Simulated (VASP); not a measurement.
Si2P:

```xyz
3
Lattice="3.1500 0.0000 0.0000 0.0000 3.1500 0.0000 0.0000 0.0000 4.9537" Properties=species:S:1:pos:R:3 pbc="T T T"
Si    0.0000    0.0000    3.6732
Si    0.0000    0.0000    1.2805
P     1.5750    1.5750    0.0000
```

The cell was generated, and may not be a known phase.

```yaml
Program: VASP 6.6.1
Task: relaxation of cell and atoms
Functional: PBE
Potentials_or_basis: VASP PAW PBE potentials, release 64 (Si, P)
Cutoff: 600 eV
k_mesh: 14 × 14 × 10
Occupations: gaussian, width 0.1 eV
Spin: no spin polarisation
```

At the start: pressure -0.2 GPa; volume 16.38 Å³/atom.

Q: How do energy, volume and symmetry change on relaxing?

A: Over 9 steps the energy falls by 2.2 meV/atom and the volume is 16.46 Å³/atom (+0.5 %); space group P4/mmm (No. 123, to 0.1 Å) before and after.

The path:
```csv
step,energy change (eV),largest force (eV/Å),pressure (GPa),volume (Å³)
1,0.0000,0.3127,-0.19,49.15
2,-0.0057,0.0618,0.33,49.01
3,-0.0058,0.0204,0.43,48.99
4,-0.0065,0.0129,0.06,49.30
5,-0.0065,0.0098,-0.07,49.41
6,-0.0066,0.0018,-0.04,49.40
7,-0.0067,0.0117,-0.01,49.40
8,-0.0067,0.0124,-0.01,49.40
9,-0.0067,0.0018,-0.02,49.39
```

Final structure:
```yaml
crystal:
  lattice:
    - [3.15648, 0.00000, 0.00000]
    - [0.00000, 3.15648, 0.00000]
    - [0.00000, 0.00000, 4.95684]
  atoms:
    - { symbol: Si, position: [0.00000, 0.00000, 0.74598] }
    - { symbol: Si, position: [0.00000, 0.00000, 0.25402] }
    - { symbol: P, position: [0.50000, 0.50000, 0.00000] }
```

Caveat: an odd number of electrons without spin polarisation forces a metal; a magnetic or distorted state may lie lower.

Timing: the PBE cell relaxation behind this (3 atoms in its input) needed 6 min (wall time) on one MPI rank of AMD EPYC 7R13. Launch command: `mpirun -np 1 vasp_std > vasp.out`. The host was shared with other jobs, which can slow a run.
